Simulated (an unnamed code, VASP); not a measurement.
## One calculation of GaN, two programs

```
Ga N
1.0
    -3.18000    0.00000    0.00000
    -1.59000   -2.75396    0.00000
    -1.27200    0.00000   10.33200
Ga N
4 4
Direct
  0.97083 0.33333 0.90625
  0.17083 0.33333 0.40625
  0.60417 0.66667 0.15625
  0.40417 0.66667 0.65625
  0.29583 0.33333 0.09375
  0.09583 0.33333 0.59375
  0.52917 0.66667 0.34375
  0.32917 0.66667 0.84375
```

Alike in both runs: task single point; functional r2SCAN; k mesh 10 × 10 × 3; occupations gaussian, width 0.05 eV; no spin polarisation.

```csv
,VASP,unnamed code
version,VASP 6.6.1,unnamed code
potentials or method,"VASP PAW PBE potentials, release 64 (Ga_d, N), cutoff 520 eV","scalar-relativistic, plane waves, PAW"
valence electrons in the cell,72,72
```

|  | VASP | unnamed code | unnamed code less VASP |
| --- | --- | --- | --- |
| gap on the k mesh at the Fermi level (eV) | 1.60 | 1.61 | +0.007 |
| least direct gap on the mesh (eV) | 1.60 | 1.61 | +0.007 |
| pressure (GPa) | 0.8 | -0.2 | -1.06 |
| traceless stress, the component that is largest in VASP (GPa) | -5.90 | -5.95 | -0.057 |
| rms of the force components (eV/Å) | 0.389 | 0.387 | -0.0022 |

VASP's potentials were made for PBE, not for r2SCAN. Atom by atom the forces differ by 0.015 eV/Å (rms over components). With one functional, cell and mesh, what is left measures potentials, basis and numerics.

How long it took:

- unnamed code: 72 s of wall time on 2 threads of a virtual AMD Turin (Zen 5), started by `dft run input.yaml --threads 2 --pin off --max-ram 5120MiB --backend cpu --events-out ev --progress --plain --runs-dir out`.

Each run was timed once on a host shared with other jobs, which can slow it. A run may also have computed things that aren't shown. The unnamed code was a development build.
